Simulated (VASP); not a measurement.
# Ba (P4/mmm) in VASP: single point with r2SCAN

Aim: the single point of Ba with r2SCAN.

All numbers are computed with VASP 6.6.1; they aren't measurements. Logs are shortened: lines on timing, memory, paths and dates and some standing lists are left out, and cuts for length are marked.

## Step 1: The cell of the first run

The structure is tetragonal, space group P4/mmm (No. 123). Conventional cell: a = 4.000 Å, b = 4.000 Å, c = 3.606 Å, α = 90.00°, β = 90.00°, γ = 90.00°. Ba (site symmetry 4/mmm) has 6 Ba at 3.61 to 4.00 Å within 4.7 Å.

## Step 2: Single point, r2SCAN

File POSCAR:

```
Ba
1.0
    3.9996500000      0.0000000000      0.0000000000
    0.0000000000      3.9996500000      0.0000000000
    0.0000000000      0.0000000000      3.6055390000
Ba
1
Direct
    0.5000000000      0.5000000000      0.5000000000
```

File INCAR.step1:

```
  ALGO = Normal
  EDIFF = 1E-5
  ENCUT = 550
  GGA = PE
  GGA_COMPAT = F
  ISMEAR = 1
  LASPH = T
  LCHARG = F
  LREAL = F
  LWAVE = T
  NBANDS = 11
  NELM = 120
  PREC = Accurate
  SIGMA = 0.1
```

File INCAR.step2:

```
  ALGO = Normal
  EDIFF = 1E-6
  ENCUT = 550
  GGA_COMPAT = F
  ISIF = 2
  ISMEAR = 1
  ISTART = 1
  LASPH = T
  LCHARG = F
  LMIXTAU = T
  LREAL = F
  LWAVE = F
  METAGGA = R2SCAN
  NBANDS = 11
  NELM = 120
  PREC = Accurate
  SIGMA = 0.1
```

File KPOINTS:

```
k-points
0
Gamma
  4 4 4
```

Potentials or basis: VASP PAW PBE potentials, release 64 (Ba_sv).

The run is started by

```console
> cat potpaw_PBE.64/Ba_sv/POTCAR > POTCAR
> cp INCAR.step1 INCAR
> mpirun -np 1 vasp_std > vasp.out
> cp INCAR.step2 INCAR
> mpirun -np 1 vasp_std > vasp.out
```

OUTCAR:

```text
EDIFF = 1E-6
   ENCUT = 550
   ISIF = 2
   ISMEAR = 1
   ISTART = 1
   LASPH = T
   LREAL = F
   METAGGA = R2SCAN
   NELM = 120
   PREC = Accurate

 ion  position               nearest neighbor table
   1  0.500  0.500  0.500-

  LATTYP: Found a simple tetragonal cell.
 ALAT       =     3.9996500000
 C/A-ratio  =     0.9014636281

  Lattice vectors:

 A1 = (   3.9996500000,   0.0000000000,   0.0000000000)
 A2 = (   0.0000000000,   3.9996500000,   0.0000000000)
 A3 = (   0.0000000000,   0.0000000000,   3.6055390000)

Analysis of symmetry for initial positions (statically):
=====================================================================
 Subroutine PRICEL returns:
 Original cell was already a primitive cell.

 Routine SETGRP: Setting up the symmetry group for a
 simple tetragonal supercell.

 Subroutine GETGRP returns: Found 16 space group operations
 (whereof 16 operations were pure point group operations)
 out of a pool of 16 trial point group operations.

The static configuration has the point symmetry D_4h.

Analysis of symmetry for dynamics (positions and initial velocities):
=====================================================================
 Subroutine PRICEL returns:
 Original cell was already a primitive cell.

 Routine SETGRP: Setting up the symmetry group for a
 simple tetragonal supercell.

 Subroutine GETGRP returns: Found 16 space group operations
 (whereof 16 operations were pure point group operations)
 out of a pool of 16 trial point group operations.

The dynamic configuration has the point symmetry D_4h.

 Subroutine INISYM returns: Found 16 space group operations
 (whereof 16 operations are pure point group operations),
 and found     1 'primitive' translations

----------------------------------------------------------------------------------------

                                     Primitive cell

  volume of cell :      57.6785

  direct lattice vectors                    reciprocal lattice vectors
     3.999650000  0.000000000  0.000000000     0.250021877  0.000000000  0.000000000
     0.000000000  3.999650000  0.000000000     0.000000000  0.250021877  0.000000000
     0.000000000  0.000000000  3.605539000     0.000000000  0.000000000  0.277351042

  length of vectors
     3.999650000  3.999650000  3.605539000     0.250021877  0.250021877  0.277351042

  position of ions in fractional coordinates (direct lattice)
     0.500000000  0.500000000  0.500000000

  ion indices of the primitive-cell ions
   primitive index   ion index
                 1           1

----------------------------------------------------------------------------------------

 KPOINTS: k-points

Automatic generation of k-mesh.
 Grid dimensions read from file:
 generate k-points for:    4    4    4

 Generating k-lattice:

  Cartesian coordinates                     Fractional coordinates (reciprocal lattice)
     0.062505469  0.000000000  0.000000000     0.250000000  0.000000000  0.000000000
     0.000000000  0.062505469  0.000000000     0.000000000  0.250000000  0.000000000
     0.000000000  0.000000000  0.069337761     0.000000000  0.000000000  0.250000000

  Length of vectors
     0.062505469  0.062505469  0.069337761

  Shift w.r.t. Gamma in fractional coordinates (k-lattice)
     0.000000000  0.000000000  0.000000000

 Subroutine IBZKPT returns following result:
 ===========================================

 Found     18 irreducible k-points:

 Following reciprocal coordinates:
            Coordinates               Weight
  0.000000  0.000000  0.000000      1.000000
  0.250000  0.000000  0.000000      4.000000
  0.500000  0.000000  0.000000      2.000000
  0.250000  0.250000  0.000000      4.000000
  0.500000  0.250000  0.000000      4.000000
  0.500000  0.500000  0.000000      1.000000
[... 10 lines left out ...]
  0.500000  0.250000  0.500000      4.000000
  0.500000  0.500000  0.500000      1.000000
   k-points           NKPTS =     18   k-points in BZ     NKDIM =     18   number of bands    NBANDS=     11
   number of dos      NEDOS =    301   number of ions     NIONS =      1
   total plane-waves  NPLWV =  28672
   dimension x,y,z NGX =    32 NGY =   32 NGZ =   28
   dimension x,y,z NGXF=    64 NGYF=   64 NGZF=   56
   ions per type =               1
   NGX,Y,Z   is equivalent  to a cutoff of  13.30, 13.30, 12.91 a.u.
   NGXF,Y,Z  is equivalent  to a cutoff of  26.60, 26.60, 25.82 a.u.
 SYSTEM =  unknown system
   PREC   = accura    normal or accurate (medium, high low for compatibility)
   ISTART =      1    job   : 0-new  1-cont  2-samecut
   ICHARG =      0    charge: 1-file 2-atom 10-const
   ISPIN  =      1    spin polarized calculation?
   LNONCOLLINEAR =      F non collinear calculations
   LSORBIT =      F    spin-orbit coupling
   LASPH  =      T    aspherical Exc in radial PAW
   ENCUT  =  550.0 eV  40.42 Ry    6.36 a.u.   7.65  7.65  6.89*2*pi/ulx,y,z
   NELM   =    120;   NELMIN=  2; NELMDL=  0     # of ELM steps
   EDIFF  = 0.1E-05   stopping-criterion for ELM
   LREAL  =      F    real-space projection
   EDIFFG = 0.1E-04   stopping-criterion for IOM
   NSW    =      0    number of steps for IOM
   IBRION =     -1    ionic relax: 0-MD 1-quasi-New 2-CG
   NFREE  =      0    steps in history (QN), initial steepest desc. (CG)
   ISIF   =      2    stress and relaxation
   ISYM   =      2    0-nonsym 1-usesym 2-fastsym
   POTIM  = 0.5000    time-step for ionic-motion
   TEBEG  =    0.0;   TEEND  =   0.0 temperature during run
   PSTRESS=    0.0 pullay stress
   NELECT =      10.0000    total number of electrons
   NUPDOWN=      -1.0000    fix difference up-down
   EMIN   =  10.00;   EMAX   =-10.00  energy-range for DOS
   EFERMI =   0.00;   METHOD = LEGACY
   ISMEAR =     1;   SIGMA  =   0.10  broadening in eV -4-tet -1-fermi 0-gaus
   EFERMI_NEDOS =   21; number of points for ismear=-14 and -15
   IALGO  =     38    algorithm
   IMIX   =      4    mixing-type and parameters
     AMIX     =   0.40;   BMIX     =  1.00
     AMIX_MAG =   1.60;   BMIX_MAG =  1.00
  volume/ion in A,a.u.               =      57.68       389.23
  Fermi-wavevector in a.u.,A,eV,Ry     =   0.912858  1.725052 11.337878  0.833311
  Thomas-Fermi vector in A             =   2.037303
   LORBIT       =      0    0 simple, 1 ext, 2 COOP (PROOUT), +10 PAW based schemes
   METAGGA = R2SCAN    functional components
   LHFCALC =     F    Hartree Fock is set to
   AEXX    =    0.0000 exact exchange contribution
   IVDW    =     0    specifies the selected vdW correction
   LEPSILON=     F    determine dielectric tensor
   LRPA    =     F    only Hartree local field effects (RPA)
 non-spin polarized calculation
 Methfessel and Paxton  Order N= 1 SIGMA  =   0.10
  energy-cutoff  :      550.00
  volume of cell :       57.68
 maximum number of plane-waves:      1720
 NGX is ok and might be reduce to    32

 number of electron      10.0000000 magnetization

 Free energy of the ion-electron system (eV)
  ---------------------------------------------------
  ext. energy  EPLUGINS =         0.00000000
  ---------------------------------------------------
  free energy    TOTEN  =       -26.12520662 eV

  energy without entropy =      -26.12696607  energy(sigma->0) =      -26.12579310

 E-fermi :   1.7871     XC(G=0):  -8.1029

 val. band max:        1.7104032257   @ k =   0.5000   0.2500   0.2500
 cond. band min:       1.9004176595   @ k =   0.0000   0.0000   0.5000
 fundamental gap:      0.1900144337
 Fermi energy:         1.7871210500

 k-point     1 :       0.0000    0.0000    0.0000
  band No.  band energies     occupation
      1     -28.2668      2.00000
      2     -12.7027      2.00000
      3     -12.7027      2.00000
      4     -12.3719      2.00000
      5      -0.6829      2.00000
      6       2.0765     -0.00033
      7       2.0939     -0.00013
      8       6.9028      0.00000
      9       7.7016      0.00000
     10       7.7016      0.00000
     11       9.8860      0.00000

 k-point     2 :       0.2500    0.0000    0.0000
  band No.  band energies     occupation
      1     -28.2401      2.00000
      2     -13.0461      2.00000
      3     -12.6718      2.00000
      4     -12.3452      2.00000
      5       0.1642      2.00000
      6       2.3091     -0.00000
      7       2.7535     -0.00000
      8       5.4918      0.00000
      9       6.5591      0.00000
     10       7.8053      0.00000
     11       8.0839      0.00000

 k-point     3 :       0.5000    0.0000    0.0000
  band No.  band energies     occupation
      1     -28.2130      2.00000
      2     -13.3612      2.00000
      3     -12.6405      2.00000
      4     -12.3183      2.00000
      5       1.3389      2.00000
      6       2.5896     -0.00000
      7       2.6867     -0.00000
      8       4.6540      0.00000
      9       5.7996      0.00000
     10       7.9147      0.00000
     11       8.8366      0.00000

 k-point     4 :       0.2500    0.2500    0.0000
  band No.  band energies     occupation
      1     -28.2138      2.00000
      2     -13.0168      2.00000
      3     -12.9926      2.00000
      4     -12.3193      2.00000
      5       0.8801      2.00000
      6       2.4623     -0.00000
      7       3.4862     -0.00000
      8       4.2615      0.00000
      9       6.6161      0.00000
     10       6.8600      0.00000
     11       9.2146      0.00000
[... 155 lines left out ...]
 k-point    16 :       0.2500    0.2500    0.5000
  band No.  band energies     occupation
      1     -28.0503      2.00000
      2     -13.7068      2.00000
      3     -12.8165      2.00000
      4     -12.7995      2.00000
      5       1.5906      2.01789
      6       2.5521     -0.00000
      7       3.5394     -0.00000
      8       4.8184      0.00000
      9       5.4674      0.00000
     10       7.7555      0.00000
     11       9.4647      0.00000

 k-point    17 :       0.5000    0.2500    0.5000
  band No.  band energies     occupation
      1     -28.0254      2.00000
      2     -13.6570      2.00000
      3     -13.0855      2.00000
      4     -12.7724      2.00000
      5       1.0426      2.00000
      6       2.5491     -0.00000
      7       3.3528     -0.00000
      8       5.0430      0.00000
      9       7.7766      0.00000
     10       8.4841      0.00000
     11       8.9769      0.00000

 k-point    18 :       0.5000    0.5000    0.5000
  band No.  band energies     occupation
      1     -28.0009      2.00000
      2     -13.6099      2.00000
      3     -13.0432      2.00000
      4     -13.0432      2.00000
      5       1.5692      2.00859
      6       1.5692      2.00859
      7       2.4326     -0.00000
      8       6.1107      0.00000
      9       8.6842      0.00000
     10       9.6464      0.00000
     11       9.6489      0.00000

------------------------ aborting loop because EDIFF is reached ----------------------------------------

  FORCE on cell =-STRESS in cart. coord.  units (eV):
  Direction    XX          YY          ZZ          XY          YZ          ZX
  --------------------------------------------------------------------------------------
  -------------------------------------------------------------------------------------
  Total       -0.4261867     -0.4261867      0.9994145      0.0000000      0.0000000      0.0000000
  in kB      -11.8384899    -11.8384899     27.7614452      0.0000000      0.0000000      0.0000000
  external PRESSURE =       1.3614884 kB  Pullay stress =       0.0000000 kB

 VOLUME and BASIS-vectors are now :
 -----------------------------------------------------------------------------
  energy-cutoff  :      550.00
  volume of cell :       57.68
      direct lattice vectors                 reciprocal lattice vectors
     3.999650000  0.000000000  0.000000000     0.250021877  0.000000000  0.000000000
     0.000000000  3.999650000  0.000000000     0.000000000  0.250021877  0.000000000
     0.000000000  0.000000000  3.605539000     0.000000000  0.000000000  0.277351042

 POSITION                                       TOTAL-FORCE (eV/Angst)
 -----------------------------------------------------------------------------------
      1.99982      1.99982      1.80277         0.000000      0.000000      0.000000
 -----------------------------------------------------------------------------------
    total drift:                                0.000000     -0.000000     -0.000000

  FREE ENERGIE OF THE ION-ELECTRON SYSTEM (eV)
  ---------------------------------------------------
  free  energy   TOTEN  =       -26.1252066184 eV

  energy  without entropy=      -26.1269660698  energy(sigma->0) =      -26.12579310
```

Wall time 29 s (1 thread of Intel Xeon 8481C, shared host); peak memory 0.17 GiB.

Results:

```
Free energy            : -26.1252 eV
Pressure               : 0.1 GPa
Band gap on the k mesh : zero (bands 5 and 6 overlap by 0.33 eV)
```

Stress tensor (GPa, compression positive):
```
-1.18  0.00  0.00
 0.00 -1.18  0.00
 0.00  0.00  2.78
```

Caveat: the k points lie up to 0.44 Å⁻¹ apart; the PAW data sets were made with another functional, which shifts forces and pressure a little; spin-orbit coupling is left out, which moves the levels of the heavy elements.

The gap in the log of VASP goes by the Fermi energy; the results here count the filled bands.